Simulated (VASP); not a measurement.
# CaSe (P6_3/mmc) in VASP: a series of runs, part 2 of 2

VASP 6.6.1.

**3. Single point, PBE (strain -0.5%)**

The input, INCAR:

```
PREC     = Accurate       # precision mode
ENCUT    = 520            # plane-wave cutoff, eV
EDIFF    = 1E-7           # SCF threshold, eV
ISMEAR   = -1             # smearing method
SIGMA    = 0.02           # smearing width, eV
LREAL    = F              # projectors in reciprocal space
LASPH    = T              # aspherical terms in the spheres
NELM     = 100            # most SCF steps
ALGO     = Normal         # electronic algorithm
ISIF     = 2              # what is computed and relaxed
LWAVE    = F              # write WAVECAR
LCHARG   = F              # write CHGCAR
GGA      = PE             # functional
NBANDS   = 24             # bands
```

The input, KPOINTS:

```
regular mesh
0
Gamma
  6 6 4
```

The input, POSCAR:

```
CaSe
1.0
    4.9805686882      0.0000000000      0.0000000000
   -2.4902843441      4.3132990093      0.0000000000
    0.0000000000      0.0000000000      5.8463536143
Ca Se
2 2
Direct
    0.3333333333      0.6666666667     -0.0625000000
    0.6666666667      0.3333333333      0.4375000000
    0.3333333333      0.6666666667      0.4375000000
    0.6666666667      0.3333333333      0.9375000000
```

Potentials or basis: VASP PAW PBE potentials, release 64 (Ca_sv, Se).

Command:

```bash
cat potpaw_PBE.64/Ca_sv/POTCAR potpaw_PBE.64/Se/POTCAR > POTCAR
mpirun -np 1 vasp_std > vasp.out
```

Run time: 56 s. Hardware: 1 thread of AMD EPYC 9R45 (Zen 5), shared host; peak memory 0.25 GiB.

The run converged. Its results:

```
Free energy            : -18.4886 eV
Pressure               : 1.2 GPa
Band gap on the k mesh : 2.41 eV (least direct gap 2.60 eV)
```

Stress tensor (GPa, compression positive):
```
1.20 0.00 0.00
0.00 1.20 0.00
0.00 0.00 1.31
```

Levels at points of the mesh, in eV from the valence-band top:
```csv
k point,band 12,band 13,band 14,band 15,band 16,band 17,band 18,band 19,band 20,band 21
"(0.00, 0.00, 0.00)",-1.59,-1.59,-1.10,-1.10,0.00,2.60,3.54,3.54,4.37,4.98
"(0.50, 0.00, 0.00)",-1.64,-1.60,-1.48,-1.03,-0.53,3.02,3.27,3.71,4.55,4.59
"(0.00, 0.00, 0.50)",-1.98,-1.43,-1.43,-1.43,-1.43,3.78,3.78,4.98,4.98,4.98
"(0.50, 0.00, 0.50)",-2.71,-1.26,-1.26,-1.09,-1.09,3.60,3.60,4.67,4.67,5.24
```

Caveat: the cell differs from its parent crystal (strain -0.5%); the structure was generated, so it needn't be the stable form of CaSe. A k mesh can miss the band edges.

**4. Single point, PBE**

This run uses another cell than the first one, of 31.87 Å³/atom.

The input, INCAR:

```
PREC = Accurate
ENCUT = 520
EDIFF = 1E-6
ISMEAR = -1
SIGMA = 0.02
LREAL = False
LASPH = True
NELM = 80
ALGO = Normal
ISIF = 2
LWAVE = False
LCHARG = False
GGA = PE
NBANDS = 24
```

KPOINTS is that of step 3.

The input, POSCAR:

```
CaSe
1.0
    5.0055966716      0.0000000000      0.0000000000
   -2.5027983358      4.3349738787      0.0000000000
    0.0000000000      0.0000000000      5.8757322757
Ca Se
2 2
Direct
    0.3333333333      0.6666666667     -0.0624992795
    0.6666666667      0.3333333333      0.4375007205
    0.3333333333      0.6666666667      0.4374992795
    0.6666666667      0.3333333333      0.9374992795
```

Potentials or basis: VASP PAW PBE potentials, release 64 (Ca_sv, Se).

Command:

```bash
cat potpaw_PBE.64/Ca_sv/POTCAR potpaw_PBE.64/Se/POTCAR > POTCAR
mpirun -np 1 vasp_std > vasp.out
```

OUTCAR:

```text
PREC = Accurate
   ENCUT = 520
   EDIFF = 1E-6
   ISMEAR = -1
   LREAL = False
   LASPH = True
   NELM = 80
   ISIF = 2
   GGA = PE

 ion  position               nearest neighbor table
   1  0.333  0.667  0.938-   4 2.89   4 2.89   4 2.89   3 2.94   3 2.94
   2  0.667  0.333  0.438-   3 2.89   3 2.89   3 2.89   4 2.94   4 2.94
   3  0.333  0.667  0.437-   2 2.89   2 2.89   2 2.89   1 2.94   1 2.94
   4  0.667  0.333  0.937-   1 2.89   1 2.89   1 2.89   2 2.94   2 2.94

[... 763 lines left out ...]
  Direction    XX          YY          ZZ          XY          YZ          ZX
  --------------------------------------------------------------------------------------
  -------------------------------------------------------------------------------------
  Total        0.4906652      0.4906652      0.4940425      0.0000000      0.0000000      0.0000000
  in kB        6.1658295      6.1658295      6.2082695      0.0000000      0.0000000      0.0000000
  external PRESSURE =       6.1799762 kB  Pullay stress =       0.0000000 kB

 VOLUME and BASIS-vectors are now :
 -----------------------------------------------------------------------------
  energy-cutoff  :      520.00
  volume of cell :      127.50
      direct lattice vectors                 reciprocal lattice vectors
     5.005596672  0.000000000  0.000000000     0.199776383  0.115340949  0.000000000
    -2.502798336  4.334973879  0.000000000     0.000000000  0.230681898  0.000000000
     0.000000000  0.000000000  5.875732276     0.000000000  0.000000000  0.170191553

 POSITION                                       TOTAL-FORCE (eV/Angst)
 -----------------------------------------------------------------------------------
     -0.00000      2.88998      5.50850         0.000000     -0.000000     -0.000000
      2.50280      1.44499      2.57064        -0.000000      0.000000     -0.000000
     -0.00000      2.88998      2.57063        -0.000000     -0.000000     -0.000000
      2.50280      1.44499      5.50849        -0.000000     -0.000000      0.000000
 -----------------------------------------------------------------------------------
    total drift:                               -0.000000      0.000000      0.005845

  FREE ENERGIE OF THE ION-ELECTRON SYSTEM (eV)
  ---------------------------------------------------
  free  energy   TOTEN  =       -18.4998735219 eV

  energy  without entropy=      -18.4998735219  energy(sigma->0) =      -18.49987352
```

OSZICAR:

```text
N       E                     dE             d eps       ncg     rms          rms(c)
DAV:   1     0.268070873522E+03    0.26807E+03   -0.14934E+04  1008   0.120E+03
DAV:   2     0.103738199400E+01   -0.26703E+03   -0.25574E+03  1168   0.326E+02
DAV:   3    -0.179577961767E+02   -0.18995E+02   -0.18858E+02  1664   0.717E+01
DAV:   4    -0.191201067488E+02   -0.11623E+01   -0.11592E+01  1672   0.157E+01
DAV:   5    -0.191608099990E+02   -0.40703E-01   -0.40702E-01  1448   0.195E+00    0.612E+00
DAV:   6    -0.185666751955E+02    0.59413E+00   -0.10468E+00  1320   0.352E+00    0.370E+00
DAV:   7    -0.184836175727E+02    0.83058E-01   -0.51226E-01  1432   0.296E+00    0.122E+00
DAV:   8    -0.184952511786E+02   -0.11634E-01   -0.65237E-02  1328   0.141E+00    0.206E-01
DAV:   9    -0.184973231855E+02   -0.20720E-02   -0.59414E-03  1344   0.441E-01    0.152E-01
DAV:  10    -0.184997658813E+02   -0.24427E-02   -0.32497E-03  1352   0.275E-01    0.515E-02
DAV:  11    -0.184998502187E+02   -0.84337E-04   -0.90629E-04  1360   0.178E-01    0.258E-02
DAV:  12    -0.184998666230E+02   -0.16404E-04   -0.71522E-05  1520   0.382E-02    0.616E-03
DAV:  13    -0.184998706255E+02   -0.40025E-05   -0.49746E-06  1176   0.128E-02    0.219E-03
DAV:  14    -0.184998734435E+02   -0.28179E-05   -0.50284E-06  1096   0.935E-03    0.157E-03
DAV:  15    -0.184998735219E+02   -0.78430E-07   -0.27629E-07  1000   0.337E-03
   1 F= -.18499874E+02 E0= -.18499874E+02  d E =-.310899E-13
```

Wall time 52 s (1 thread of AMD EPYC 9R45 (Zen 5), shared host); peak memory 0.25 GiB.

Results:

- Free energy: -18.4999 eV
- Pressure: 0.6 GPa
- Band gap on the k mesh: 2.44 eV (least direct gap 2.57 eV)

Caveat: the structure was generated, so it needn't be the stable form of CaSe.

**5. Overview**

```csv
cell,gap on the mesh (eV),pressure (GPa)
"a = 4.880, b = 4.880, c = 5.922 Å, angles 90.0, 90.0, 120.0°, 4 atoms",2.35,2.4
"a = 4.981, b = 4.981, c = 5.846 Å, angles 90.0, 90.0, 120.0°, 4 atoms",2.41,1.2
"a = 5.006, b = 5.006, c = 5.876 Å, angles 90.0, 90.0, 120.0°, 4 atoms",2.44,0.6
```

Alike in all rows: task single point; level PBE; potentials or basis VASP PAW PBE potentials, release 64 (Ca_sv, Se); no spin polarisation; k mesh 6 × 6 × 4; cutoff (eV) 520; smearing fermi-dirac 0.02 eV.

Caveats: the structure was generated, so it needn't be the stable form of CaSe.

Absolute energies hang on the potentials; compare differences alone.
